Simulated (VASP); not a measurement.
# P (Cmce) in VASP: a series of runs, part 3 of 3

VASP 6.6.1. The steps go on from the part before.

### 6 Single point, PBE+D3(BJ)

File INCAR:

```
SYSTEM = P
  PREC = Accurate
  ENCUT = 520
  EDIFF = 1E-7
  ISMEAR = 0
  SIGMA = 0.1
  LREAL = .False.
  LASPH = .True.
  NELM = 80
  ALGO = Normal
  ISIF = 2
  LWAVE = .False.
  LCHARG = .True.
  GGA = PE
  IVDW = 12
  LELF = .True.
  LVHAR = .True.
  NBANDS = 18
```

File KPOINTS:

```
Automatic mesh
0
Gamma
  14 14 10
  0 0 0
```

File POSCAR:

```
P
1.0
    1.6614146995     -5.0972767908      0.0000000000
    1.6614146995      5.0972767908      0.0000000000
    0.0000000000      0.0000000000      4.1648374845
P
4
Direct
    0.8936276163      0.1063723837      0.0718894424
    0.6063723837      0.3936276163      0.5718894424
    0.1063723837      0.8936276163      0.9281105576
    0.3936276163      0.6063723837      0.4281105576
```

Potentials or basis: VASP PAW PBE potentials, release 64 (P).

The run is started by

```bash
$ cat potpaw_PBE.64/P/POTCAR > POTCAR
$ mpirun -np 1 vasp_std > vasp.out
```

OUTCAR:

```text
SYSTEM = P
   PREC = Accurate
   ENCUT = 520
   EDIFF = 1E-7
   ISMEAR = 0
   LREAL = .False.
   LASPH = .True.
   NELM = 80
   ISIF = 2
   GGA = PE
   IVDW = 12
 IVDW          = 12

 ion  position               nearest neighbor table
   1  0.894  0.106  0.072-   4 2.23   4 2.23   3 2.25
   2  0.606  0.394  0.572-   3 2.23   3 2.23   4 2.25
   3  0.106  0.894  0.928-   2 2.23   2 2.23   1 2.25
   4  0.394  0.606  0.428-   1 2.23   1 2.23   2 2.25

  LATTYP: Found a base centered orthorhombic cell.
 ALAT       =     3.3228293990
 B/A-ratio  =     3.0680340028
 C/A-ratio  =     1.2534009377

  Lattice vectors:

 A1 = (   1.6614146995,  -5.0972767908,   0.0000000000)
 A2 = (   1.6614146995,   5.0972767908,   0.0000000000)
 A3 = (   0.0000000000,   0.0000000000,   4.1648374845)

Analysis of symmetry for initial positions (statically):
=====================================================================
 Subroutine PRICEL returns:
 Original cell was already a primitive cell.

 Routine SETGRP: Setting up the symmetry group for a
 base centered orthorhombic supercell.

 Subroutine GETGRP returns: Found  8 space group operations
 (whereof  4 operations were pure point group operations)
 out of a pool of  8 trial point group operations.

The static configuration has the point symmetry C_2h.
 The point group associated with its full space group is D_2h.

Analysis of symmetry for dynamics (positions and initial velocities):
=====================================================================
 Subroutine PRICEL returns:
 Original cell was already a primitive cell.

 Routine SETGRP: Setting up the symmetry group for a
 base centered orthorhombic supercell.

 Subroutine GETGRP returns: Found  8 space group operations
 (whereof  4 operations were pure point group operations)
 out of a pool of  8 trial point group operations.

The dynamic configuration has the point symmetry C_2h.
 The point group associated with its full space group is D_2h.

 Subroutine INISYM returns: Found  8 space group operations
 (whereof  4 operations are pure point group operations),
 and found     1 'primitive' translations

----------------------------------------------------------------------------------------

                                     Primitive cell

  volume of cell :      70.5414

  direct lattice vectors                    reciprocal lattice vectors
     1.661414700 -5.097276791  0.000000000     0.300948342 -0.098091593  0.000000000
     1.661414700  5.097276791  0.000000000     0.300948342  0.098091593  0.000000000
     0.000000000  0.000000000  4.164837484     0.000000000  0.000000000  0.240105407

  length of vectors
     5.361205973  5.361205973  4.164837484     0.316530987  0.316530987  0.240105407

  position of ions in fractional coordinates (direct lattice)
     0.893627616  0.106372384  0.071889442
     0.606372384  0.393627616  0.571889442
     0.106372384  0.893627616  0.928110558
     0.393627616  0.606372384  0.428110558

  ion indices of the primitive-cell ions
   primitive index   ion index
                 1           1
                 2           2
                 3           3
                 4           4

[... 25 lines left out ...]

 Following reciprocal coordinates:
            Coordinates               Weight
  0.000000  0.000000  0.000000      1.000000
  0.071429  0.000000  0.000000      4.000000
  0.142857  0.000000  0.000000      4.000000
  0.214286  0.000000  0.000000      4.000000
  0.285714  0.000000  0.000000      4.000000
  0.357143  0.000000  0.000000      4.000000
[... 16 lines left out ...]
  0.214286  0.142857  0.000000      4.000000
  0.285714  0.142857  0.000000      4.000000
 [... further k-points ...]
   k-points           NKPTS =    342   k-points in BZ     NKDIM =    342   number of bands    NBANDS=     18
   number of dos      NEDOS =    301   number of ions     NIONS =      4
   total plane-waves  NPLWV =  51200
   dimension x,y,z NGX =    40 NGY =   40 NGZ =   32
   dimension x,y,z NGXF=    80 NGYF=   80 NGZF=   64
   ions per type =               4
   NGX,Y,Z   is equivalent  to a cutoff of  12.40, 12.40, 12.77 a.u.
   NGXF,Y,Z  is equivalent  to a cutoff of  24.81, 24.81, 25.55 a.u.
 SYSTEM =  P
   PREC   = accura    normal or accurate (medium, high low for compatibility)
   ISTART =      0    job   : 0-new  1-cont  2-samecut
   ICHARG =      2    charge: 1-file 2-atom 10-const
   ISPIN  =      1    spin polarized calculation?
   LNONCOLLINEAR =      F non collinear calculations
   LSORBIT =      F    spin-orbit coupling
   LASPH  =      T    aspherical Exc in radial PAW
   ENCUT  =  520.0 eV  38.22 Ry    6.18 a.u.   9.97  9.97  7.74*2*pi/ulx,y,z
   NELM   =     80;   NELMIN=  2; NELMDL= -5     # of ELM steps
   EDIFF  = 0.1E-06   stopping-criterion for ELM
   LREAL  =      F    real-space projection
   EDIFFG = 0.1E-05   stopping-criterion for IOM
   NSW    =      0    number of steps for IOM
   IBRION =     -1    ionic relax: 0-MD 1-quasi-New 2-CG
   NFREE  =      0    steps in history (QN), initial steepest desc. (CG)
   ISIF   =      2    stress and relaxation
   ISYM   =      2    0-nonsym 1-usesym 2-fastsym
   POTIM  = 0.5000    time-step for ionic-motion
   TEBEG  =    0.0;   TEEND  =   0.0 temperature during run
   PSTRESS=    0.0 pullay stress
   NELECT =      20.0000    total number of electrons
   NUPDOWN=      -1.0000    fix difference up-down
   EMIN   =  10.00;   EMAX   =-10.00  energy-range for DOS
   EFERMI =   0.00;   METHOD = LEGACY
   ISMEAR =     0;   SIGMA  =   0.10  broadening in eV -4-tet -1-fermi 0-gaus
   EFERMI_NEDOS =   21; number of points for ismear=-14 and -15
   IALGO  =     38    algorithm
   IMIX   =      4    mixing-type and parameters
     AMIX     =   0.40;   BMIX     =  1.00
     AMIX_MAG =   1.60;   BMIX_MAG =  1.00
  volume/ion in A,a.u.               =      17.64       119.01
  Fermi-wavevector in a.u.,A,eV,Ry     =   1.075483  2.032367 15.737353  1.156663
  Thomas-Fermi vector in A             =   2.211340
   LORBIT       =      0    0 simple, 1 ext, 2 COOP (PROOUT), +10 PAW based schemes
   GGA     = PE    functional components
   LHFCALC =     F    Hartree Fock is set to
   AEXX    =    0.0000 exact exchange contribution
   IVDW    =    12    specifies the selected vdW correction
   LEPSILON=     F    determine dielectric tensor
   LRPA    =     F    only Hartree local field effects (RPA)
 non-spin polarized calculation
 Gauss-broadening in eV      SIGMA  =   0.10
  energy-cutoff  :      520.00
  volume of cell :       70.54
 maximum number of plane-waves:      1916
   NGX = 19   NGY = 19   NGZ = 15

 number of electron      19.9999998 magnetization

 Free energy of the ion-electron system (eV)
  ---------------------------------------------------
  ext. energy  EPLUGINS =         0.00000000
  ---------------------------------------------------
  free energy    TOTEN  =       -21.37655697 eV

  energy without entropy =      -21.37600378  energy(sigma->0) =      -21.37628038

 E-fermi :   7.4147     XC(G=0): -10.2643

 val. band max:        7.3775626573   @ k =   0.5000   0.1429   0.0000
 cond. band min:       7.4235229254   @ k =   0.4286   0.2143   0.0000
 fundamental gap:      0.0459602681
 Fermi energy:         7.4147470748

 k-point     1 :       0.0000    0.0000    0.0000
  band No.  band energies     occupation
      1      -8.5960      2.00000
      2      -5.2463      2.00000
      3      -1.7350      2.00000
      4       0.1082      2.00000
      5       2.2995      2.00000
      6       3.1452      2.00000
[... 481 lines left out ...]
      5       1.8405      2.00000
      6       2.3073      2.00000
[... 10 lines left out ...]
     17      13.8222      0.00000
     18      15.2031      0.00000

 [... further k-points ...]

------------------------ aborting loop because EDIFF is reached ----------------------------------------

 Edisp (eV)   -1.59206

 E8    (eV) :    -0.6029

  FORCE on cell =-STRESS in cart. coord.  units (eV):
  Direction    XX          YY          ZZ          XY          YZ          ZX
  --------------------------------------------------------------------------------------
  -------------------------------------------------------------------------------------
  Total      -0.15944    -0.17028    -0.13393     0.00000     0.00000     0.00000
  in kB      -3.62132    -3.86742    -3.04190     0.00000     0.00000     0.00000
  external pressure =       -3.51 kB  Pullay stress =        0.00 kB

 VOLUME and BASIS-vectors are now :
 -----------------------------------------------------------------------------
  energy-cutoff  :      520.00
  volume of cell :       70.54
      direct lattice vectors                 reciprocal lattice vectors
     1.661414700 -5.097276791  0.000000000     0.300948342 -0.098091593  0.000000000
     1.661414700  5.097276791  0.000000000     0.300948342  0.098091593  0.000000000
     0.000000000  0.000000000  4.164837484     0.000000000  0.000000000  0.240105407

 POSITION                                       TOTAL-FORCE (eV/Angst)
 -----------------------------------------------------------------------------------
      1.66141     -4.01286      0.29941         0.000000     -0.042321      0.042229
      1.66141     -1.08442      2.38183         0.000000      0.042321      0.042229
      1.66141      4.01286      3.86543         0.000000      0.042321     -0.042229
      1.66141      1.08442      1.78301         0.000000     -0.042321     -0.042229
 -----------------------------------------------------------------------------------
    total drift:                                0.000000      0.000000     -0.000000

  FREE ENERGIE OF THE ION-ELECTRON SYSTEM (eV)
  ---------------------------------------------------
  free  energy   TOTEN  =       -22.9686182789 eV

  energy  without entropy=      -22.9680650920  energy(sigma->0) =      -22.96834169
```

OSZICAR:

```text
N       E                     dE             d eps       ncg     rms          rms(c)
DAV:   1     0.551921357070E+02    0.55192E+02   -0.83918E+03 12312   0.952E+02
DAV:   2    -0.180843327397E+02   -0.73276E+02   -0.70174E+02 16518   0.151E+02
DAV:   3    -0.214797903928E+02   -0.33955E+01   -0.33689E+01 16198   0.322E+01
DAV:   4    -0.215124305173E+02   -0.32640E-01   -0.32616E-01 16074   0.383E+00
DAV:   5    -0.215128945413E+02   -0.46402E-03   -0.46396E-03 15656   0.435E-01    0.104E+01
DAV:   6    -0.214165559762E+02    0.96339E-01   -0.50019E-02 14796   0.122E+00    0.611E+00
DAV:   7    -0.213766381218E+02    0.39918E-01   -0.89113E-02 14944   0.164E+00    0.292E-01
DAV:   8    -0.213764808592E+02    0.15726E-03   -0.99447E-03 13904   0.586E-01    0.146E-01
DAV:   9    -0.213765353971E+02   -0.54538E-04   -0.52423E-04 15918   0.133E-01    0.725E-02
DAV:  10    -0.213765484286E+02   -0.13032E-04   -0.59367E-05 15166   0.415E-02    0.301E-02
DAV:  11    -0.213765564893E+02   -0.80606E-05   -0.11294E-05 14256   0.228E-02    0.814E-03
DAV:  12    -0.213765570159E+02   -0.52665E-06   -0.63865E-07 15894   0.501E-03    0.229E-03
DAV:  13    -0.213765569716E+02    0.44351E-07   -0.98637E-08  9068   0.206E-03
   1 F= -.22968618E+02 E0= -.22968342E+02  d E =-.553187E-03
```

Wall time 4.1 min (1 thread of Intel Xeon Platinum 8559C (Emerald Rapids), shared host); peak memory 0.43 GiB.

What came out:

| Property | Result |
| --- | --- |
| Free energy | -22.9686 eV |
| Pressure | -0.4 GPa |
| Largest force | 0.060 eV/Å |
| Band gap on the k mesh | zero (bands 10 and 11 overlap by 0.26 eV) |
| Dispersion energy per atom | -0.398 eV |

Forces on the atoms (eV/Å):
```
P    0.000 -0.042  0.042
P    0.000  0.042  0.042
P    0.000  0.042 -0.042
P    0.000 -0.042 -0.042
```

### 7 Overview

```tsv
cell	k mesh	smearing	gap on the mesh (eV)	pressure (GPa)	largest force (eV/Å)
a = 5.362, b = 5.362, c = 4.162 Å, angles 90.0, 90.0, 143.9°, 4 atoms, atomic positions A	12 × 12 × 8	gaussian 0.01 eV	none	-0.4	0.06
a = 5.361, b = 5.361, c = 4.165 Å, angles 90.0, 90.0, 143.9°, 4 atoms, atomic positions B	14 × 14 × 10	gaussian 0.1 eV	none	-0.4	0.06
a = 5.361, b = 5.361, c = 4.165 Å, angles 90.0, 90.0, 143.9°, 4 atoms, atomic positions B	6 × 6 × 4	gaussian 0.1 eV	none	-0.3	0.06
```

Alike in all rows: task single point; level PBE+D3(BJ); potentials or basis VASP PAW PBE potentials, release 64 (P); no spin polarisation; cutoff (eV) 520.

Caveats: some runs use coarse meshes.

Total energies depend on the potentials used, so only differences within one code and one set of settings carry meaning.

The gap in the log of VASP goes by the Fermi energy; the results here count the filled bands.